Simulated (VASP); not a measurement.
Here is a VASP 6.6.1 calculation.

Contents of INCAR:

```
SYSTEM = Cs3La
PREC     = Accurate       ! precision mode
ENCUT    = 500            ! plane-wave cutoff, eV
EDIFF    = 1E-6           ! SCF threshold, eV
ISMEAR   = 0              ! smearing method
SIGMA    = 0.1            ! smearing width, eV
LREAL    = .FALSE.        ! projectors in reciprocal space
LASPH    = .TRUE.         ! aspherical terms in the spheres
NELM     = 200            ! most SCF steps
ALGO     = Normal         ! electronic algorithm
ISIF     = 2              ! what is computed and relaxed
LWAVE    = .FALSE.        ! write WAVECAR
LCHARG   = .TRUE.         ! write CHGCAR
GGA      = PE             ! functional
LELF     = .TRUE.         ! ELF
LVHAR    = .TRUE.       
NBANDS   = 27             ! bands
GGA_COMPAT= .FALSE.      
LMAXMIX  = 6              ! l up to which the mixer works
```

File KPOINTS:

```
regular mesh
0
G
  4 4 4
  0 0 0
```

File POSCAR:

```
Cs3La
1.0
    5.5975445600      0.0000000000      0.0000000000
    0.0000000000      5.5975445600      0.0000000000
    0.0000000000      0.0000000000      5.5975445600
Cs La
3 1
Direct
    0.0000000000      0.5000000000      0.5000000000
    0.5000000000      0.0000000000      0.5000000000
    0.5000000000      0.5000000000      0.0000000000
    0.0000000000      0.0000000000      0.0000000000
```

Potentials or basis: VASP PAW PBE potentials, release 64 (Cs_sv, La).

The run is started by

```sh
$ cat potpaw_PBE.64/Cs_sv/POTCAR potpaw_PBE.64/La/POTCAR > POTCAR
$ mpirun -np 1 vasp_std > vasp.out
```

Predict the pressure.

4.6 GPa.

Predict the band gap on the k mesh.

zero (bands 19 and 20 overlap by 1.51 eV).

Caveat: the cell stands under pressure; spin-orbit coupling is left out, which moves the levels of the heavy elements.

Cost: the PBE single point behind this (4 atoms in its input) took 76 s (wall time) on one MPI rank of Intel Xeon 8481C. The host was shared with other jobs.
